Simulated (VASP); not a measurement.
# Ba (C2/c) in VASP: single point with revPBE

Aim: the single point of Ba with revPBE.

Everything below comes from runs of VASP 6.6.1. Logs are shortened: lines on timing, memory, paths and dates and some standing lists are left out, and cuts for length are marked.

**1. The cell of the first run**

The typed cell holds 2 atoms: a = 5.929 Å, b = 5.929 Å, c = 5.931 Å, α = 97.33°, β = 97.33°, γ = 138.16°.

**2. Single point, revPBE**

Input file INCAR:

```
SYSTEM = Ba
  PREC = Accurate
  ENCUT = 520
  EDIFF = 1E-7
  ISMEAR = -1
  SIGMA = 0.1
  LREAL = .FALSE.
  LASPH = .TRUE.
  NELM = 60
  ALGO = Normal
  ISIF = 2
  LWAVE = .FALSE.
  LCHARG = .TRUE.
  GGA = RE
  LELF = .TRUE.
  LVHAR = .TRUE.
  ISYM = 0
  NBANDS = 17
```

Input file KPOINTS:

```
Automatic mesh
0
G
  8 8 6
  0 0 0
```

Input file POSCAR:

```
Ba
1.0
   -3.9166723239      3.9159165417      2.1174309087
    3.9159165417     -3.9166723239      2.1174309087
    3.9173476839      3.9173476839     -2.1188151251
Ba
2
Direct
    0.9999800709      0.0000199291      1.0000000000
    0.7500199291      0.2499800709      0.5000000000
```

Potentials or basis: VASP PAW PBE potentials, release 64 (Ba_sv).

On the command line:

```console
cat potpaw_PBE.64/Ba_sv/POTCAR > POTCAR
mpirun -np 1 vasp_std > vasp.out
```

OUTCAR:

```text
SYSTEM = Ba
   PREC = Accurate
   ENCUT = 520
   EDIFF = 1E-7
   ISMEAR = -1
   LREAL = .FALSE.
   LASPH = .TRUE.
   NELM = 60
   ISIF = 2
   GGA = RE
   ISYM = 0

 ion  position               nearest neighbor table
   1  1.000  0.000  0.000-   2 4.06   2 4.06   2 4.06   2 4.06
   2  0.750  0.250  0.500-   1 4.06   1 4.06   1 4.06   1 4.06

IMPORTANT INFORMATION: All symmetrisations will be switched off!
NOSYMM: (Re-)initialisation of all symmetry stuff for point group C_1.

----------------------------------------------------------------------------------------

                                     Primitive cell

  volume of cell :     129.9256

  direct lattice vectors                    reciprocal lattice vectors
    -3.916672324  3.915916542  2.117430909     0.000030721  0.127702430  0.236158010
     3.915916542 -3.916672324  2.117430909     0.127702430  0.000030721  0.236158010
     3.917347684  3.917347684 -2.118815125     0.127649703  0.127649703  0.000045562

  length of vectors
     5.929438262  5.929438262  5.931323907     0.268474425  0.268474425  0.180523947

  position of ions in fractional coordinates (direct lattice)
     0.999980071  0.000019929  1.000000000
     0.750019929  0.249980071  0.500000000

  ion indices of the primitive-cell ions
   primitive index   ion index
                 1           1
                 2           2

----------------------------------------------------------------------------------------

 KPOINTS: Automatic mesh

Automatic generation of k-mesh.
 Grid dimensions read from file:
 generate k-points for:    8    8    6

 Generating k-lattice:

  Cartesian coordinates                     Fractional coordinates (reciprocal lattice)
     0.000003840  0.015962804  0.029519751     0.125000000  0.000000000  0.000000000
     0.015962804  0.000003840  0.029519751     0.000000000  0.125000000  0.000000000
     0.021274951  0.021274951  0.000007594     0.000000000  0.000000000  0.166666667

  Length of vectors
     0.033559303  0.033559303  0.030087325

  Shift w.r.t. Gamma in fractional coordinates (k-lattice)
     0.000000000  0.000000000  0.000000000

 Subroutine IBZKPT returns following result:
 ===========================================

 Found    196 irreducible k-points:

 Following reciprocal coordinates:
            Coordinates               Weight
  0.000000  0.000000  0.000000      1.000000
  0.125000  0.000000  0.000000      2.000000
  0.000000 -0.125000 -0.000000      2.000000
  0.250000  0.000000  0.000000      2.000000
  0.000000 -0.250000 -0.000000      2.000000
  0.375000  0.000000 -0.000000      2.000000
[... 16 lines left out ...]
  0.375000  0.250000  0.000000      2.000000
 -0.250000 -0.375000  0.000000      2.000000
 [... further k-points ...]
   k-points           NKPTS =    196   k-points in BZ     NKDIM =    196   number of bands    NBANDS=     17
   number of dos      NEDOS =    301   number of ions     NIONS =      2
   total plane-waves  NPLWV = 110592
   dimension x,y,z NGX =    48 NGY =   48 NGZ =   48
   dimension x,y,z NGXF=    96 NGYF=   96 NGZF=   96
   ions per type =               2
   NGX,Y,Z   is equivalent  to a cutoff of  13.46, 13.46, 13.45 a.u.
   NGXF,Y,Z  is equivalent  to a cutoff of  26.92, 26.92, 26.91 a.u.
 SYSTEM =  Ba
   PREC   = accura    normal or accurate (medium, high low for compatibility)
   ISTART =      0    job   : 0-new  1-cont  2-samecut
   ICHARG =      2    charge: 1-file 2-atom 10-const
   ISPIN  =      1    spin polarized calculation?
   LNONCOLLINEAR =      F non collinear calculations
   LSORBIT =      F    spin-orbit coupling
   LASPH  =      T    aspherical Exc in radial PAW
   ENCUT  =  520.0 eV  38.22 Ry    6.18 a.u.  11.02 11.02 11.03*2*pi/ulx,y,z
   NELM   =     60;   NELMIN=  2; NELMDL= -5     # of ELM steps
   EDIFF  = 0.1E-06   stopping-criterion for ELM
   LREAL  =      F    real-space projection
   EDIFFG = 0.1E-05   stopping-criterion for IOM
   NSW    =      0    number of steps for IOM
   IBRION =     -1    ionic relax: 0-MD 1-quasi-New 2-CG
   NFREE  =      0    steps in history (QN), initial steepest desc. (CG)
   ISIF   =      2    stress and relaxation
   ISYM   =      0    0-nonsym 1-usesym 2-fastsym
   POTIM  = 0.5000    time-step for ionic-motion
   TEBEG  =    0.0;   TEEND  =   0.0 temperature during run
   PSTRESS=    0.0 pullay stress
   NELECT =      20.0000    total number of electrons
   NUPDOWN=      -1.0000    fix difference up-down
   EMIN   =  10.00;   EMAX   =-10.00  energy-range for DOS
   EFERMI =   0.00;   METHOD = LEGACY
   ISMEAR =    -1;   SIGMA  =   0.10  broadening in eV -4-tet -1-fermi 0-gaus
   EFERMI_NEDOS =   21; number of points for ismear=-14 and -15
   IALGO  =     38    algorithm
   IMIX   =      4    mixing-type and parameters
     AMIX     =   0.40;   BMIX     =  1.00
     AMIX_MAG =   1.60;   BMIX_MAG =  1.00
  volume/ion in A,a.u.               =      64.96       438.39
  Fermi-wavevector in a.u.,A,eV,Ry     =   0.877378  1.658003 10.473650  0.769792
  Thomas-Fermi vector in A             =   1.997318
   LORBIT       =      0    0 simple, 1 ext, 2 COOP (PROOUT), +10 PAW based schemes
   GGA     = RE    functional components
   LHFCALC =     F    Hartree Fock is set to
   AEXX    =    0.0000 exact exchange contribution
   IVDW    =     0    specifies the selected vdW correction
   LEPSILON=     F    determine dielectric tensor
   LRPA    =     F    only Hartree local field effects (RPA)
 non-spin polarized calculation
  energy-cutoff  :      520.00
  volume of cell :      129.93
 maximum number of plane-waves:      3536
 NGX is ok and might be reduce to    48

 number of electron      19.9999999 magnetization

 Free energy of the ion-electron system (eV)
  ---------------------------------------------------
  ext. energy  EPLUGINS =         0.00000000
  ---------------------------------------------------
  free energy    TOTEN  =        -3.09762921 eV

  energy without entropy =       -3.01094806  energy(sigma->0) =       -3.05428864

 E-fermi :   1.5630     XC(G=0):  -7.2160

 val. band max:        1.5540861188   @ k =  -0.3750  -0.3750   0.3333
 cond. band min:       1.6128804393   @ k =   0.3750   0.1250   0.3333
 fundamental gap:      0.0587943205
 Fermi energy:         1.5630078031

 k-point     1 :       0.0000    0.0000    0.0000
  band No.  band energies     occupation
      1     -27.5547      2.00000
      2     -27.4664      2.00000
      3     -12.9315      2.00000
      4     -12.9312      2.00000
      5     -12.5039      2.00000
      6     -12.4976      2.00000
[... 9 lines left out ...]
     16       4.5655      0.00000
     17       4.5656      0.00000

 k-point     2 :       0.1250    0.0000    0.0000
  band No.  band energies     occupation
      1     -27.5482      2.00000
      2     -27.4655      2.00000
      3     -12.9259      2.00000
      4     -12.9063      2.00000
      5     -12.5666      2.00000
      6     -12.5573      2.00000
[... 9 lines left out ...]
     16       4.5838      0.00000
     17       4.7512      0.00000

 k-point     3 :       0.0000   -0.1250   -0.0000
  band No.  band energies     occupation
      1     -27.5482      2.00000
      2     -27.4655      2.00000
      3     -12.9259      2.00000
      4     -12.9063      2.00000
      5     -12.5666      2.00000
      6     -12.5573      2.00000
[... 9 lines left out ...]
     16       4.5838      0.00000
     17       4.7512      0.00000

 k-point     4 :       0.2500    0.0000    0.0000
  band No.  band energies     occupation
      1     -27.5317      2.00000
      2     -27.4641      2.00000
      3     -12.9126      2.00000
      4     -12.8546      2.00000
      5     -12.7118      2.00000
      6     -12.6757      2.00000
[... 9 lines left out ...]
     16       3.9244      0.00000
     17       4.2103      0.00000

 k-point     5 :       0.0000   -0.2500   -0.0000
  band No.  band energies     occupation
      1     -27.5317      2.00000
      2     -27.4641      2.00000
      3     -12.9126      2.00000
      4     -12.8546      2.00000
      5     -12.7118      2.00000
      6     -12.6757      2.00000
[... 9 lines left out ...]
     16       3.9244      0.00000
     17       4.2103      0.00000

 k-point     6 :       0.3750    0.0000   -0.0000
  band No.  band energies     occupation
      1     -27.5134      2.00000
      2     -27.4644      2.00000
      3     -12.8990      2.00000
      4     -12.8898      2.00000
      5     -12.8359      2.00000
      6     -12.7019      2.00000
[... 9 lines left out ...]
     16       4.3577      0.00000
     17       4.8611      0.00000
[... 281 lines left out ...]
 k-point    21 :      -0.1250    0.1250    0.0000
  band No.  band energies     occupation
      1     -27.5513      2.00000
      2     -27.4697      2.00000
      3     -12.9173      2.00000
      4     -12.9170      2.00000
      5     -12.5293      2.00000
      6     -12.4958      2.00000
[... 9 lines left out ...]
     16       4.6538      0.00000
     17       4.6739      0.00000

 k-point    22 :       0.2500    0.2500    0.0000
  band No.  band energies     occupation
      1     -27.5048      2.00000
      2     -27.4656      2.00000
      3     -12.9600      2.00000
      4     -12.8843      2.00000
      5     -12.8184      2.00000
      6     -12.7725      2.00000
[... 9 lines left out ...]
     16       4.4332      0.00000
     17       4.9083      0.00000

 k-point    23 :       0.3750    0.2500    0.0000
  band No.  band energies     occupation
      1     -27.5014      2.00000
      2     -27.4763      2.00000
      3     -12.9311      2.00000
      4     -12.8495      2.00000
      5     -12.8136      2.00000
      6     -12.7160      2.00000
[... 9 lines left out ...]
     16       4.1831      0.00000
     17       4.4494      0.00000

 k-point    24 :      -0.2500   -0.3750    0.0000
  band No.  band energies     occupation
      1     -27.5014      2.00000
      2     -27.4763      2.00000
      3     -12.9311      2.00000
      4     -12.8495      2.00000
      5     -12.8136      2.00000
      6     -12.7160      2.00000
[... 9 lines left out ...]
     16       4.1831      0.00000
     17       4.4494      0.00000

 [... further k-points ...]

------------------------ aborting loop because EDIFF is reached ----------------------------------------

  FORCE on cell =-STRESS in cart. coord.  units (eV):
  Direction    XX          YY          ZZ          XY          YZ          ZX
  --------------------------------------------------------------------------------------
  -------------------------------------------------------------------------------------
  Total        0.0489540      0.0489539      0.0438955      0.0009755     -0.0016092     -0.0016093
  in kB        0.6036767      0.6036748      0.5412968      0.0120297     -0.0198438     -0.0198448
  external PRESSURE =       0.5828828 kB  Pullay stress =       0.0000000 kB

 VOLUME and BASIS-vectors are now :
 -----------------------------------------------------------------------------
  energy-cutoff  :      520.00
  volume of cell :      129.93
      direct lattice vectors                 reciprocal lattice vectors
    -3.916672324  3.915916542  2.117430909     0.000030721  0.127702430  0.236158010
     3.915916542 -3.916672324  2.117430909     0.127702430  0.000030721  0.236158010
     3.917347684  3.917347684 -2.118815125     0.127649703  0.127649703  0.000045562

 POSITION                                       TOTAL-FORCE (eV/Angst)
 -----------------------------------------------------------------------------------
     -3.91652      3.91576      2.11743        -0.000378      0.000378      0.000000
     -0.00001      3.91660      1.05802         0.000378     -0.000378     -0.000000
 -----------------------------------------------------------------------------------
    total drift:                                0.000000     -0.000000      0.000000

  FREE ENERGIE OF THE ION-ELECTRON SYSTEM (eV)
  ---------------------------------------------------
  free  energy   TOTEN  =        -3.0976292150 eV

  energy  without entropy=       -3.0109480605  energy(sigma->0) =       -3.05428864
```

Wall time 14 min (1 thread of Intel Xeon 8481C, shared host); peak memory 0.57 GiB.

Results:

| Property | Result |
| --- | --- |
| Free energy | -3.0976 eV |
| Pressure | 0.1 GPa |
| Band gap on the k mesh | zero (bands 10 and 11 overlap by 0.12 eV) |

Caveat: the PAW data sets were made with another functional, which shifts forces and pressure a little; spin-orbit coupling is left out, which moves the levels of the heavy elements.

The gap in the log of VASP goes by the Fermi energy; the results here count the filled bands.